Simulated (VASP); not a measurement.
Set up this calculation in VASP 6.6.1, as the native input.

```
Task                   : single point
Functional             : PBE
Potentials or basis    : VASP PAW PBE potentials, release 64 (Be, Se, O)
Cutoff                 : 600 eV
k mesh                 : 6 × 6 × 3
Occupations            : gaussian, width 0.2 eV
Spin                   : no spin polarisation
Dipole correction      : no
Further INCAR settings : ALGO = Normal; EDIFF = 1e-06; NBANDS = 19
```

The structure of Be2SeO2 lies in POSCAR:

```
Be2SeO2
1.0
    3.2601807731      0.0000000029      0.0000000000
   -1.6300903891      2.8233993690      0.0000000000
    0.0000000000      0.0000000000      6.6098509630
Be Se O
2 1 2
Direct
    0.3333333333      0.6666666667      0.0000000000
    0.6666666667      0.3333333333      0.0000000000
    0.0000000000      0.0000000000      0.5000000000
    0.0000000000      0.0000000000      0.1682511455
    0.0000000000      0.0000000000      0.8317488545
```

The cell was generated, and may not be a known phase.

These files were run (other wordings do the same):

INCAR

```
SYSTEM = Be2SeO2
PREC = Accurate ; ENCUT = 600
EDIFF = 1E-6 ; ISMEAR = 0
SIGMA = 0.2 ; LREAL = .FALSE.
LASPH = .TRUE. ; NELM = 120
ALGO = Normal ; ISIF = 2
LWAVE = .FALSE. ; LCHARG = .FALSE.
GGA = PE ; NBANDS = 19
GGA_COMPAT = .FALSE.
```

KPOINTS

```
Automatic mesh
0
G
  6 6 3
  0 0 0
```

Potentials or basis: VASP PAW PBE potentials, release 64 (Be, Se, O).

Run with:

```bash
$ cat potpaw_PBE.64/Be/POTCAR potpaw_PBE.64/Se/POTCAR potpaw_PBE.64/O/POTCAR > POTCAR
$ mpirun -np 1 vasp_std > vasp.out
```

Results of the run:

```yaml
Pressure: -0.7 GPa
Largest_force: 0.032 eV/Å
Band_gap_on_the_k_mesh: zero (bands 11 and 12 overlap by 0.77 eV)
```

Caveat: the k points lie up to 0.37 Å⁻¹ apart, too coarse for converged energies and pressures of a metal; semilocal functionals underestimate gaps, and a narrow one can read as zero.

Run time: 23 s on 1 thread of Intel Xeon 8481C, with other jobs on the host, peak memory 0.2 GiB.
